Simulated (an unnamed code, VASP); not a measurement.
One calculation of Al2Cu, two programs

```xyz
3
Lattice="4.3252 0.0000 0.0000 0.0000 4.3252 0.0000 0.0000 0.0000 2.5957" Properties=species:S:1:pos:R:3 pbc="T T T"
Al    2.1626    0.0000    1.2978
Al    0.0000    2.1626    1.2978
Cu    0.0000    0.0000    0.0000
```

Alike in both runs: task single point; functional LDA; k mesh 10 × 10 × 14; occupations gaussian, width 0.15 eV; no spin polarisation.

|  | VASP | unnamed code |
| --- | --- | --- |
| version | VASP 6.6.1 | unnamed code |
| potentials or method | VASP PAW LDA potentials, release 64 (Al, Cu), cutoff 520 eV | scalar-relativistic, plane waves, PAW |
| valence electrons in the cell | 17 | 25 |

|  | VASP | unnamed code | unnamed code less VASP |
| --- | --- | --- | --- |
| gap on the k mesh at the Fermi level (eV) | none | none | - |
| pressure (GPa) | -1.9 | -2.2 | -0.33 |
| traceless stress, the component that is largest in VASP (GPa) | 7.92 | 7.86 | -0.059 |

LDA's correlation is that of Perdew and Zunger in VASP and of Perdew and Wang (1992) in the unnamed code. A gap of «none» marks a metal or a gap that the smearing closes. VASP's potentials hold 17 valence electrons a cell and the unnamed code's 25, so a difference there can come from the potentials and not from the codes.

How long it took:

|  | VASP | unnamed code |
| --- | --- | --- |
| wall time | not given | 12 s |
| run on | 1 core | 2 threads |
| processor | Intel Xeon Platinum 8259CL (Skylake/Cascade Lake) | Arm Neoverse N1 |
| launch command | `mpirun -np 1 vasp_std > vasp.out` | `dft run input.yaml --threads 2 --pin off --max-ram 4096MiB --backend cpu --events-out ev --progress --plain --runs-dir out` |

Each time is that of a single run on a host shared with other jobs, which can slow it. A time includes anything else that the run computed. The unnamed code was a development build.
